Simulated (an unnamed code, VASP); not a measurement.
## One calculation of HfN, two programs

```
Hf N
1.0
     3.18308    0.00000    0.00000
    -1.59154    2.75663    0.00000
     0.00000    0.00000   24.09640
Hf N
4 4
Cartesian
  0.0000 1.8378 7.5454
  0.0000 0.0000 10.0716
  1.5915 0.9189 12.7260
  0.0000 1.8378 15.5511
  1.5915 0.9189 8.8148
  0.0000 1.8378 11.4198
  0.0000 0.0000 13.9169
  1.5915 0.9189 16.3400
```

Alike in both runs: functional PBEsol; k mesh 12 × 12 × 1; occupations gaussian, width 0.1 eV; no spin polarisation.

The unnamed code relaxed the structure, and its values are those at the end. VASP's run is a single point on that final structure, the one shown.

```csv
,VASP,unnamed code
version,VASP 6.6.1,unnamed code
potentials or method,"VASP PAW PBE potentials, release 64 (Hf_pv, N)","scalar-relativistic, plane waves, PAW"
plane-wave cutoff (eV),640,420
valence electrons in the cell,60,124
```

|  | VASP | unnamed code | unnamed code less VASP |
| --- | --- | --- | --- |
| gap on the k mesh at the Fermi level (eV) | none | none | - |
| rms of the force components (eV/Å) | 0.028 | 0.003 | -0.0252 |
| work function, face that differs most (eV) | 6.26 | 6.20 | -0.061 |

VASP's potentials were made for PBE, not for PBEsol. A gap of «none» marks a metal or a gap that the smearing closes. VASP's potentials hold 60 valence electrons a cell and the unnamed code's 124, so a difference there can come from the potentials and not from the codes. The unnamed code's warnings: xc potential rough in thin density.

Neither program's run includes spin-orbit coupling.

How long it took:

- unnamed code: 166 s of wall time on 2 threads of an Arm Neoverse V1, started by `dft run input.yaml --threads 2 --pin off --max-ram 5120MiB --backend cpu --events-out ev --progress --plain --runs-dir out`.

Each run was timed once on a host shared with other jobs, which can slow it. The unnamed code's time covers its whole relaxation, of 7 steps. The unnamed code was a development build. These times show the scale of the cost.
